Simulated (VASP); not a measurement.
# Ta (Im-3m) in VASP: notebook

The runs below take Ta through relaxation of cell and atoms, single point, with r2SCAN.

Program: VASP 6.6.1. These are calculated values, not measurements. Logs are shortened: lines on timing, memory, paths and dates and some standing lists are left out, and cuts for length are marked.

## (1) The cell of the first run

The structure is cubic, space group Im-3m (No. 229). Conventional cell: a = 3.313 Å, b = 3.313 Å, c = 3.313 Å, α = 90.00°, β = 90.00°, γ = 90.00°. Ta (site symmetry m-3m) has 14 Ta at 2.87 to 3.31 Å within 3.8 Å.

## (2) Relaxation of cell and atoms, r2SCAN

The input, POSCAR:

```
Ta
1.0
   -1.6563726008      1.6563726008      1.6563726008
    1.6563726008     -1.6563726008      1.6563726008
    1.6563726008      1.6563726008     -1.6563726008
Ta
1
Direct
    0.0000000000      0.0000000000      0.0000000000
```

The input, INCAR.step1:

```
SYSTEM = Ta
  PREC = Accurate
  ENCUT = 550
  ISMEAR = -1
  SIGMA = 0.05
  LREAL = .FALSE.
  LASPH = .TRUE.
  NELM = 120
  GGA = PE
  ALGO = Normal
  EDIFF = 1E-5
  LWAVE = .TRUE.
  LCHARG = .FALSE.
  GGA_COMPAT = .FALSE.
  IBRION = 2
  ISIF = 3
  EDIFFG = -0.005
  NELMIN = 4
  NSW = 100
```

The input, INCAR.step2:

```
SYSTEM = Ta
  PREC = Accurate
  ENCUT = 550
  EDIFF = 1E-7
  ISMEAR = -1
  SIGMA = 0.05
  LREAL = .FALSE.
  LASPH = .TRUE.
  NELM = 120
  ALGO = Normal
  ISIF = 3
  LWAVE = .FALSE.
  LCHARG = .FALSE.
  METAGGA = R2SCAN
  LMIXTAU = .TRUE.
  IBRION = 2
  NSW = 50
  EDIFFG = -0.01
  ISTART = 1
  GGA_COMPAT = .FALSE.
  NELMIN = 4
```

The input, KPOINTS:

```
regular mesh
0
G
  9 9 9
  0 0 0
```

Potentials or basis: VASP PAW PBE potentials, release 64 (Ta_pv).

Launch:

```console
cat potpaw_PBE.64/Ta_pv/POTCAR > POTCAR
cp INCAR.step1 INCAR
mpirun -np 1 vasp_std > vasp.out
cp INCAR.step2 INCAR
mpirun -np 1 vasp_std > vasp.out
```

OUTCAR:

```text
SYSTEM = Ta
   PREC = Accurate
   ENCUT = 550
   EDIFF = 1E-7
   ISMEAR = -1
   LREAL = .FALSE.
   LASPH = .TRUE.
   NELM = 120
   ISIF = 3
   METAGGA = R2SCAN
   IBRION = 2
   NSW = 50
   EDIFFG = -0.01
   ISTART = 1
   NELMIN = 4

 ion  position               nearest neighbor table
   1  0.000  0.000  0.000-

  LATTYP: Found a body centered cubic cell.
 ALAT       =     3.3127452016

  Lattice vectors:

 A1 = (  -1.6563726008,   1.6563726008,   1.6563726008)
 A2 = (   1.6563726008,  -1.6563726008,   1.6563726008)
 A3 = (   1.6563726008,   1.6563726008,  -1.6563726008)

Analysis of symmetry for initial positions (statically):
=====================================================================
 Subroutine PRICEL returns:
 Original cell was already a primitive cell.

 Routine SETGRP: Setting up the symmetry group for a
 body centered cubic supercell.

 Subroutine GETGRP returns: Found 48 space group operations
 (whereof 48 operations were pure point group operations)
 out of a pool of 48 trial point group operations.

The static configuration has the point symmetry O_h .

Analysis of symmetry for dynamics (positions and initial velocities):
=====================================================================
 Subroutine PRICEL returns:
 Original cell was already a primitive cell.

 Routine SETGRP: Setting up the symmetry group for a
 body centered cubic supercell.

 Subroutine GETGRP returns: Found 48 space group operations
 (whereof 48 operations were pure point group operations)
 out of a pool of 48 trial point group operations.

The dynamic configuration has the point symmetry O_h .

 Subroutine INISYM returns: Found 48 space group operations
 (whereof 48 operations are pure point group operations),
 and found     1 'primitive' translations

----------------------------------------------------------------------------------------

                                     Primitive cell

  volume of cell :      18.1775

  direct lattice vectors                    reciprocal lattice vectors
    -1.656372601  1.656372601  1.656372601     0.000000000  0.301864448  0.301864448
     1.656372601 -1.656372601  1.656372601     0.301864448  0.000000000  0.301864448
     1.656372601  1.656372601 -1.656372601     0.301864448  0.301864448  0.000000000

  length of vectors
     2.868921501  2.868921501  2.868921501     0.426900796  0.426900796  0.426900796

  position of ions in fractional coordinates (direct lattice)
     0.000000000  0.000000000  0.000000000

  ion indices of the primitive-cell ions
   primitive index   ion index
                 1           1

----------------------------------------------------------------------------------------

 KPOINTS: regular mesh

Automatic generation of k-mesh.
 Grid dimensions read from file:
 generate k-points for:    9    9    9

 Generating k-lattice:

  Cartesian coordinates                     Fractional coordinates (reciprocal lattice)
     0.000000000  0.033540494  0.033540494     0.111111111  0.000000000  0.000000000
     0.033540494  0.000000000  0.033540494     0.000000000  0.111111111  0.000000000
     0.033540494  0.033540494  0.000000000     0.000000000  0.000000000  0.111111111

  Length of vectors
     0.047433422  0.047433422  0.047433422

  Shift w.r.t. Gamma in fractional coordinates (k-lattice)
     0.000000000  0.000000000  0.000000000

 Subroutine IBZKPT returns following result:
 ===========================================

 Found     35 irreducible k-points:

 Following reciprocal coordinates:
            Coordinates               Weight
  0.000000  0.000000  0.000000      1.000000
  0.111111  0.000000  0.000000     12.000000
  0.222222  0.000000  0.000000     12.000000
  0.333333  0.000000  0.000000     12.000000
  0.444444  0.000000  0.000000     12.000000
  0.111111  0.111111  0.000000     24.000000
[... 16 lines left out ...]
 -0.333333  0.444444  0.111111     48.000000
 -0.444444 -0.444444  0.111111     24.000000
 [... further k-points ...]
   k-points           NKPTS =     35   k-points in BZ     NKDIM =     35   number of bands    NBANDS=      9
   number of dos      NEDOS =    301   number of ions     NIONS =      1
   total plane-waves  NPLWV =  13824
   dimension x,y,z NGX =    24 NGY =   24 NGZ =   24
   dimension x,y,z NGXF=    48 NGYF=   48 NGZF=   48
   ions per type =               1
   NGX,Y,Z   is equivalent  to a cutoff of  13.91, 13.91, 13.91 a.u.
   NGXF,Y,Z  is equivalent  to a cutoff of  27.81, 27.81, 27.81 a.u.
 SYSTEM =  Ta
   PREC   = accura    normal or accurate (medium, high low for compatibility)
   ISTART =      1    job   : 0-new  1-cont  2-samecut
   ICHARG =      0    charge: 1-file 2-atom 10-const
   ISPIN  =      1    spin polarized calculation?
   LNONCOLLINEAR =      F non collinear calculations
   LSORBIT =      F    spin-orbit coupling
   LASPH  =      T    aspherical Exc in radial PAW
   ENCUT  =  550.0 eV  40.42 Ry    6.36 a.u.   5.49  5.49  5.49*2*pi/ulx,y,z
   NELM   =    120;   NELMIN=  4; NELMDL=  0     # of ELM steps
   EDIFF  = 0.1E-06   stopping-criterion for ELM
   LREAL  =      F    real-space projection
   EDIFFG = -.1E-01   stopping-criterion for IOM
   NSW    =     50    number of steps for IOM
   IBRION =      2    ionic relax: 0-MD 1-quasi-New 2-CG
   NFREE  =      1    steps in history (QN), initial steepest desc. (CG)
   ISIF   =      3    stress and relaxation
   ISYM   =      2    0-nonsym 1-usesym 2-fastsym
   POTIM  = 0.5000    time-step for ionic-motion
   TEBEG  =    0.0;   TEEND  =   0.0 temperature during run
   PSTRESS=    0.0 pullay stress
   NELECT =      11.0000    total number of electrons
   NUPDOWN=      -1.0000    fix difference up-down
   EMIN   =  10.00;   EMAX   =-10.00  energy-range for DOS
   EFERMI =   0.00;   METHOD = LEGACY
   ISMEAR =    -1;   SIGMA  =   0.05  broadening in eV -4-tet -1-fermi 0-gaus
   EFERMI_NEDOS =   21; number of points for ismear=-14 and -15
   IALGO  =     38    algorithm
   IMIX   =      4    mixing-type and parameters
     AMIX     =   0.40;   BMIX     =  1.00
     AMIX_MAG =   1.60;   BMIX_MAG =  1.00
  volume/ion in A,a.u.               =      18.18       122.67
  Fermi-wavevector in a.u.,A,eV,Ry     =   1.384717  2.616736 26.088371  1.917441
  Thomas-Fermi vector in A             =   2.509195
   LORBIT       =      0    0 simple, 1 ext, 2 COOP (PROOUT), +10 PAW based schemes
   METAGGA = R2SCAN    functional components
   LHFCALC =     F    Hartree Fock is set to
   AEXX    =    0.0000 exact exchange contribution
   IVDW    =     0    specifies the selected vdW correction
   LEPSILON=     F    determine dielectric tensor
   LRPA    =     F    only Hartree local field effects (RPA)
 conjugate gradient relaxation of ions
 non-spin polarized calculation
  energy-cutoff  :      550.00
  volume of cell :       18.18
 maximum number of plane-waves:       555
 NGX is ok and might be reduce to    24

--------------------------------------- Ionic step        1  -------------------------------------------

 number of electron      11.0000001 magnetization

 Free energy of the ion-electron system (eV)
  ---------------------------------------------------
  ext. energy  EPLUGINS =         0.00000000
  ---------------------------------------------------
  free energy    TOTEN  =       -48.57121640 eV

  energy without entropy =      -48.55436362  energy(sigma->0) =      -48.56279001

------------------------ aborting loop because EDIFF is reached ----------------------------------------

  FORCE on cell =-STRESS in cart. coord.  units (eV):
  Direction    XX          YY          ZZ          XY          YZ          ZX
  --------------------------------------------------------------------------------------
  -------------------------------------------------------------------------------------
  Total        0.0673512      0.0673512      0.0673512      0.0000000     -0.0000000      0.0000000
  in kB        5.9363815      5.9363815      5.9363815      0.0000000     -0.0000000      0.0000000
  external PRESSURE =       5.9363815 kB  Pullay stress =       0.0000000 kB
[... 55 lines left out ...]
  energy  without entropy=      -48.5548733917  energy(sigma->0) =      -48.56285932

--------------------------------------- Ionic step        3  -------------------------------------------

 number of electron      11.0000001 magnetization

 Free energy of the ion-electron system (eV)
  ---------------------------------------------------
  ext. energy  EPLUGINS =         0.00000000
  ---------------------------------------------------
  free energy    TOTEN  =       -48.57131864 eV

  energy without entropy =      -48.55473370  energy(sigma->0) =      -48.56302617

 E-fermi :   5.2637     XC(G=0): -13.7035

 val. band max:        5.2622759566   @ k =   0.1111   0.1111   0.0000
 cond. band min:       5.2789995891   @ k =  -0.4444   0.4444   0.1111
 fundamental gap:      0.0167236325
 Fermi energy:         5.2636863696

 k-point     1 :       0.0000    0.0000    0.0000
  band No.  band energies     occupation
      1     -29.0735      2.00000
      2     -29.0735      2.00000
      3     -29.0735      2.00000
      4      -3.0549      2.00000
      5       6.0598      0.00000
      6       6.0598      0.00000
      7       6.0598      0.00000
      8       9.4973      0.00000
      9       9.4973      0.00000
[... 265 lines left out ...]
 k-point    24 :      -0.4444   -0.4444    0.1111
  band No.  band energies     occupation
      1     -30.1360      2.00000
      2     -29.6351      2.00000
      3     -29.2626      2.00000
      4       1.9559      2.00000
      5       4.4900      2.00000
      6       4.5038      2.00000
      7       8.0289      0.00000
      8      11.3246      0.00000
      9      14.2623      0.00000

 [... further k-points ...]

------------------------ aborting loop because EDIFF is reached ----------------------------------------

  FORCE on cell =-STRESS in cart. coord.  units (eV):
  Direction    XX          YY          ZZ          XY          YZ          ZX
  --------------------------------------------------------------------------------------
  -------------------------------------------------------------------------------------
  Total        0.0010313      0.0010313      0.0010313      0.0000000      0.0000000     -0.0000000
  in kB        0.0906200      0.0906200      0.0906200      0.0000000      0.0000000     -0.0000000
  external PRESSURE =       0.0906200 kB  Pullay stress =       0.0000000 kB
[... 16 lines left out ...]
  FREE ENERGIE OF THE ION-ELECTRON SYSTEM (eV)
  ---------------------------------------------------
  free  energy   TOTEN  =       -48.5713186442 eV

  energy  without entropy=      -48.5547336963  energy(sigma->0) =      -48.56302617

 reached required accuracy - stopping structural energy minimisation
```

It used 72 s of CPU time on 1 thread of Intel Xeon 8481C, on a shared host.

Results:

| Quantity | Value |
| --- | --- |
| Free energy | -48.5713 eV |
| Relaxed volume | 18.23 Å³/atom |
| Relaxed cell | a = 2.872 Å, b = 2.872 Å, c = 2.872 Å, α = 109.47°, β = 109.47°, γ = 109.47° |
| Space group after relaxing (to 0.1 Å) | Im-3m (No. 229) |
| Energy gained by relaxing | 0.1 meV/atom |
| Ionic steps | 3 |
| Pressure after relaxing | 0.0 GPa |
| Band gap on the k mesh | zero (an odd number of electrons rules out a gap without spin polarisation) |

Step by step:
```
step  energy change (eV)  largest force (eV/Å)  pressure (GPa)  volume (Å³)
   1              0.0000                0.0000            0.59        18.18
   2              0.0004                0.0000           -1.23        18.36
   3             -0.0001                0.0000            0.01        18.23
```

Final structure:
```
Ta
1.0
    -1.65807    1.65807    1.65807
     1.65807   -1.65807    1.65807
     1.65807    1.65807   -1.65807
Ta
1
Direct
  0.00000 0.00000 0.00000
```

Caveat: the PAW data sets were made with another functional, which shifts forces and pressure a little; spin-orbit coupling is left out, which moves the levels of the heavy elements.

## (3) Single point, r2SCAN

This run uses another cell than the first one, of 18.00 Å³/atom.

The input, POSCAR:

```
Ta
1.0
   -1.6508328517      1.6508328517      1.6508328517
    1.6508328517     -1.6508328517      1.6508328517
    1.6508328517      1.6508328517     -1.6508328517
Ta
1
Direct
    0.0000000000      0.0000000000      0.0000000000
```

The input, INCAR.step1:

```
SYSTEM = Ta
PREC = Accurate
ENCUT = 550
ISMEAR = -1
SIGMA = 0.05
LREAL = .False.
LASPH = .True.
NELM = 120
NBANDS = 12
GGA = PE
ALGO = Normal
EDIFF = 1E-5
LWAVE = .True.
LCHARG = .False.
GGA_COMPAT = .False.
```

The input, INCAR.step2:

```
SYSTEM = Ta
PREC = Accurate
ENCUT = 550
EDIFF = 1E-6
ISMEAR = -1
SIGMA = 0.05
LREAL = .False.
LASPH = .True.
NELM = 120
ALGO = Normal
ISIF = 2
LWAVE = .False.
LCHARG = .False.
METAGGA = R2SCAN
LMIXTAU = .True.
NBANDS = 12
ISTART = 1
GGA_COMPAT = .False.
```

The input, KPOINTS:

```
regular mesh
0
Gamma
  9 9 9
  0 0 0
```

Potentials or basis: VASP PAW PBE potentials, release 64 (Ta_pv).

Launch:

```console
cat potpaw_PBE.64/Ta_pv/POTCAR > POTCAR
cp INCAR.step1 INCAR
mpirun -np 1 vasp_std > vasp.out
cp INCAR.step2 INCAR
mpirun -np 1 vasp_std > vasp.out
```

Wall time 44 s (1 thread of Intel Xeon (Emerald Rapids), shared host); peak memory 0.15 GiB.

The run converged. Its results:

```
Free energy            : -48.5694 eV
Pressure               : 2.5 GPa
Band gap on the k mesh : zero (an odd number of electrons rules out a gap without spin polarisation)
```

Levels at points of the mesh, in eV from the Fermi level:
```csv
k point,band 1,band 2,band 3,band 4,band 5,band 6,band 7,band 8,band 9,band 10
"(0.00, 0.00, 0.00)",-34.28,-34.28,-34.28,-8.38,0.79,0.79,0.79,4.28,4.28,12.02
```

Caveat: the PAW data sets were made with another functional, which shifts forces and pressure a little; spin-orbit coupling is left out, which moves the levels of the heavy elements.

## (4) Single point, r2SCAN

The input, POSCAR:

```
Ta
1.0
   -1.6563726008      1.6563726008      1.6563726008
    1.6563726008     -1.6563726008      1.6563726008
    1.6563726008      1.6563726008     -1.6563726008
Ta
1
Direct
    0.0000000000      0.0000000000      0.0000000000
```

The input, INCAR.step1:

```
PREC = Accurate
ENCUT = 550
ISMEAR = -1
SIGMA = 0.05
LREAL = F
LASPH = T
NELM = 120
NBANDS = 12
GGA = PE
ALGO = Normal
EDIFF = 1E-5
LWAVE = T
LCHARG = F
GGA_COMPAT = F
```

The input, INCAR.step2:

```
PREC = Accurate
ENCUT = 550
EDIFF = 1E-6
ISMEAR = -1
SIGMA = 0.05
LREAL = F
LASPH = T
NELM = 120
ALGO = Normal
ISIF = 2
LWAVE = F
LCHARG = F
METAGGA = R2SCAN
LMIXTAU = T
NBANDS = 12
ISTART = 1
GGA_COMPAT = F
```

The input, KPOINTS:

```
Automatic mesh
0
Gamma
  9 9 9
```

Launch:

```console
cat potpaw_PBE.64/Ta_pv/POTCAR > POTCAR
cp INCAR.step1 INCAR
mpirun -np 1 vasp_std > vasp.out
cp INCAR.step2 INCAR
mpirun -np 1 vasp_std > vasp.out
```

It took 35 s on 1 thread of Intel Xeon (Emerald Rapids), shared host; peak memory 0.15 GiB.

Results (log left out):

- Free energy: -48.5712 eV
- Pressure: 0.6 GPa
- Band gap on the k mesh: zero (an odd number of electrons rules out a gap without spin polarisation)

Levels at points of the mesh, in eV from the Fermi level:
```
           k point  band 3  band 4  band 5  band 6  band 7  band 8
(0.00, 0.00, 0.00)  -34.32   -8.33    0.79    0.79    0.79    4.24
```

Caveat: the PAW data sets were made with another functional, which shifts forces and pressure a little; spin-orbit coupling is left out, which moves the levels of the heavy elements.

## (5) The runs side by side

| task | cell | gap on the mesh (eV) | pressure (GPa) |
| --- | --- | --- | --- |
| relaxation of cell and atoms | relaxed from a = 2.869 Å, angles 109.5°, 1 atom | none | 0.0 |
| single point | a = 2.859 Å, angles 109.5°, 1 atom | none | 2.5 |
| single point | a = 2.869 Å, angles 109.5°, 1 atom | none | 0.6 |

Alike in all rows: level r2SCAN; potentials or basis VASP PAW PBE potentials, release 64 (Ta_pv); no spin polarisation; k mesh 9 × 9 × 9; cutoff (eV) 550; smearing fermi-dirac 0.05 eV.

Caveats: the PAW data sets were made with another functional, which shifts forces and pressure a little; spin-orbit coupling is left out, which moves the levels of the heavy elements.

Total energies depend on the potentials used, so only differences within one code and one set of settings carry meaning.

The gap in the log of VASP goes by the Fermi energy; the results here count the filled bands.